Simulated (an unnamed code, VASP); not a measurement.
One calculation of InGa3P4, two programs

```
CELL_PARAMETERS angstrom
3.81590 0.00000 0.00000
0.00000 3.81590 0.00000
0.00000 0.00000 10.15264
ATOMIC_POSITIONS crystal
In 0.50000 0.50000 0.50000
Ga 0.00000 0.00000 0.75709
Ga 0.00000 0.00000 0.24291
Ga 0.50000 0.50000 0.00000
P 0.00000 0.00000 0.50000
P 0.50000 0.50000 0.23386
P 0.00000 0.00000 0.00000
P 0.50000 0.50000 0.76614
```

Alike in both runs: functional PBE; k mesh 4 × 4 × 2; occupations gaussian, width 0.1 eV; no spin polarisation.

The unnamed code relaxed the structure, and its values are those at the end. VASP's run is a single point on that final structure, the one shown.

```csv
,VASP,unnamed code
version,VASP 6.6.1,unnamed code
potentials or method,"VASP PAW PBE potentials, release 64 (In_d, Ga_d, P)","scalar-relativistic, plane waves, PAW"
plane-wave cutoff (eV),520,420
valence electrons in the cell,72,72
```

```csv
,VASP,unnamed code,unnamed code less VASP
gap on the k mesh at the Fermi level (eV),none,none,-
pressure (GPa),0.0,0.0,+0.02
rms of the force components (eV/Å),0.010,0.010,+0.0001
```

A gap of «none» marks a metal or a gap that the smearing closes.

The k mesh is coarse, so the values compare programs but aren't converged.

Run times:

|  | unnamed code | VASP |
| --- | --- | --- |
| wall time | 92 s | not given |
| run on | 1 thread | 1 core |
| processor | Intel Xeon at 2.5 GHz (Skylake/Cascade Lake) | Intel Xeon 6975P-C (Granite Rapids) |
| launch command | `dft run input.yaml --threads 1 --pin off --max-ram 2560MiB --backend cpu --events-out ev --progress --plain --runs-dir out` | `mpirun -np 1 vasp_std > vasp.out` |

Each time is that of a single run on a shared host, so it is rough. The unnamed code's time covers its whole relaxation, of 6 steps. The unnamed code was a development build. These times show the scale of the cost.
